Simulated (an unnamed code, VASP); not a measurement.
# Two plane-wave programs on ZrO2

INCAR

```
ALGO = Normal ; EDIFF = 1E-6
ENCUT = 600 ; GGA = PE
GGA_COMPAT = F ; ISIF = 2
ISMEAR = 0 ; LASPH = T
LCHARG = T ; LELF = T
LREAL = F ; LVHAR = T
LWAVE = F ; NBANDS = 60
NELM = 120 ; PREC = Accurate
SIGMA = 0.02
```

KPOINTS

```
k-points
0
Gamma
  6 6 2
```

File POSCAR:

```
ZrO2
1.0
    4.0311985999      0.0000000000      0.0000000000
    0.0000000000      4.0311985999      0.0000000000
    0.0000000000      0.0000000000     10.7604095656
Zr O
4 8
Direct
    0.0000000000      0.0000000000      0.0000000000
    0.0000000000      0.5000000000      0.2500000000
    0.5000000000      0.5000000000      0.5000000000
    0.5000000000      0.0000000000      0.7500000000
    0.5000000000      0.5000000000      0.2988187034
    0.0000000000      0.0000000000      0.2011812966
    0.0000000000      0.5000000000      0.4511812966
    0.0000000000      0.5000000000      0.0488187034
    0.0000000000      0.0000000000      0.7988187034
    0.5000000000      0.5000000000      0.7011812966
    0.5000000000      0.0000000000      0.9511812966
    0.5000000000      0.0000000000      0.5488187034
```

Input for the unnamed code:

```yaml
crystal:
  lattice:
    - [4.0311985969, 0.0, 0.0]
    - [0.0, 4.0311985969, 0.0]
    - [0.0, 0.0, 10.760409612]
  atoms:
    - { symbol: Zr, position: [0.0, 0.0, 0.0] }
    - { symbol: Zr, position: [0.0, 0.5, 0.25] }
    - { symbol: Zr, position: [0.5, 0.5, 0.5] }
    - { symbol: Zr, position: [0.5, 0.0, 0.75] }
    - { symbol: O, position: [0.5, 0.5, 0.2988187035] }
    - { symbol: O, position: [0.0, 0.0, 0.2011812965] }
    - { symbol: O, position: [0.0, 0.5, 0.4511812965] }
    - { symbol: O, position: [0.0, 0.5, 0.0488187035] }
    - { symbol: O, position: [0.0, 0.0, 0.7988187035] }
    - { symbol: O, position: [0.5, 0.5, 0.7011812965] }
    - { symbol: O, position: [0.5, 0.0, 0.9511812965] }
    - { symbol: O, position: [0.5, 0.0, 0.5488187035] }
basis:
  ecutwfc: 420
kpoints:
  mp_grid: { grid: [6, 6, 2] }
hamiltonian:
  xc: pbe
scf:
  occupations: { method: gaussian, width: 0.02 }
output:
  forces: true
  stress: true
  eigenvalues: true
```

Alike in both runs: task single point; functional PBE; k mesh 6 × 6 × 2; occupations gaussian, width 0.02 eV; no spin polarisation.

```csv
,VASP,unnamed code
version,VASP 6.6.1,unnamed code
potentials or method,"VASP PAW PBE potentials, release 64 (Zr_sv, O)","scalar-relativistic, plane waves, PAW"
plane-wave cutoff (eV),600,420
valence electrons in the cell,96,96
```

VASP gave:

* gap on the k mesh at the Fermi level (eV): 3.91
* least direct gap on the mesh (eV): 3.91
* pressure (GPa): 0.1

Which values does the unnamed code return?

gap on the k mesh at the Fermi level (eV): 3.91; least direct gap on the mesh (eV): 3.91; pressure (GPa): 0.0.

Time and hardware:

|  | unnamed code | VASP |
| --- | --- | --- |
| wall time | 11 s | not given |
| run on | 1 thread | 1 core |
| processor | Intel Xeon Platinum 8488C (Sapphire Rapids) | virtual AMD Turin |
| launch command | `dft run input.yaml --threads 1 --pin off --max-ram 2560MiB --backend cpu --events-out ev --progress --plain --runs-dir out` | `mpirun -np 1 vasp_std > vasp.out` |

Each time is that of a single run on a host shared with other jobs, which can slow it. A time includes anything else that the run computed. The unnamed code was a development build. These times show the scale of the cost.
